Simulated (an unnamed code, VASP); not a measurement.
## WSeS: VASP beside the unnamed code

INCAR

```
SYSTEM = WSeS
ALGO = Normal ; DIPOL = 0.5 0.5 0.629
EDIFF = 1E-6 ; ENCUT = 400
GGA = PS ; GGA_COMPAT = .False.
IDIPOL = 3 ; ISIF = 2
ISMEAR = 0 ; IVDW = 12
LASPH = .True. ; LCHARG = .False.
LDIPOL = .True. ; LREAL = .False.
LWAVE = .False. ; NBANDS = 20
NELM = 120 ; NELMDL = -8
PREC = Accurate ; SIGMA = 0.04
```

File KPOINTS:

```
k-points
0
Gamma
  12 12 1
  0 0 0
```

The input POSCAR:

```
WSeS
1.0
    3.2276466876      0.0000000000      0.0000000000
   -1.6138233438      2.7952240259      0.0000000000
    0.0000000000      0.0000000000     24.5200000000
S W Se
1 1 1
Direct
    0.6666666667      0.3333333333      0.5646443723
    0.3333333333      0.6666666667      0.6264545933
    0.6666666667      0.3333333333      0.6956502188
```

Input for the unnamed code:

```yaml
crystal:
  lattice:
    - [3.2276466876, 0.0, 0.0]
    - [-1.6138233438, 2.7952240259, 0.0]
    - [0.0, 0.0, 24.52]
  atoms:
    - { symbol: S, position: [0.6666666667, 0.3333333333, 0.5646443723] }
    - { symbol: W, position: [0.3333333333, 0.6666666667, 0.6264545933] }
    - { symbol: Se, position: [0.6666666667, 0.3333333333, 0.6956502188] }
basis:
  ecutwfc: 420
kpoints:
  mp_grid: { grid: [12, 12, 1] }
hamiltonian:
  xc: pbesol
  dispersion: d3bj
scf:
  occupations: { method: gaussian, width: 0.04 }
  n_extra_bands: 7
  max_iter: 160
output:
  forces: true
  eigenvalues: true
efield:
  axis: 3
  dipole_correction: true
```

Alike in both runs: task single point; functional PBEsol; dispersion D3(BJ); k mesh 12 × 12 × 1; occupations gaussian, width 0.04 eV; no spin polarisation.

|  | VASP | unnamed code |
| --- | --- | --- |
| version | VASP 6.6.1 | unnamed code |
| potentials or method | VASP PAW PBE potentials, release 64 (S, W_sv, Se), cutoff 400 eV | scalar-relativistic, plane waves, PAW |
| valence electrons in the cell | 26 | 36 |

VASP gave:

| Item | Value |
| --- | --- |
| gap on the k mesh at the Fermi level (eV) | 1.73 |
| least direct gap on the mesh (eV) | 1.73 |
| rms of the force components (eV/Å) | 0.064 |

Task: Which values does the unnamed code return?

Result: gap on the k mesh at the Fermi level (eV): 1.73; least direct gap on the mesh (eV): 1.73; rms of the force components (eV/Å): 0.063.

VASP's potentials were made for PBE, not for PBEsol. Atom by atom the forces differ by 0.025 eV/Å (rms over components). VASP's potentials hold 26 valence electrons a cell and the unnamed code's 36, so a difference there can come from the potentials and not from the codes.

Spin-orbit coupling is off throughout.

Time and hardware:

|  | VASP | unnamed code |
| --- | --- | --- |
| wall time | not given | 3.3 s |
| run on | 1 core | 2 threads |
| processor | Intel Xeon 8259CL | Intel Xeon 6975P-C (Granite Rapids) |
| launch command | `mpirun -np 1 vasp_std > vasp.out` | `dft run input.yaml --threads 2 --pin off --max-ram 5120MiB --backend cpu --events-out ev --progress --plain --runs-dir out` |

Each time is that of a single run on a shared host, so it is rough. A run may also have computed things that aren't shown. The unnamed code was a development build.
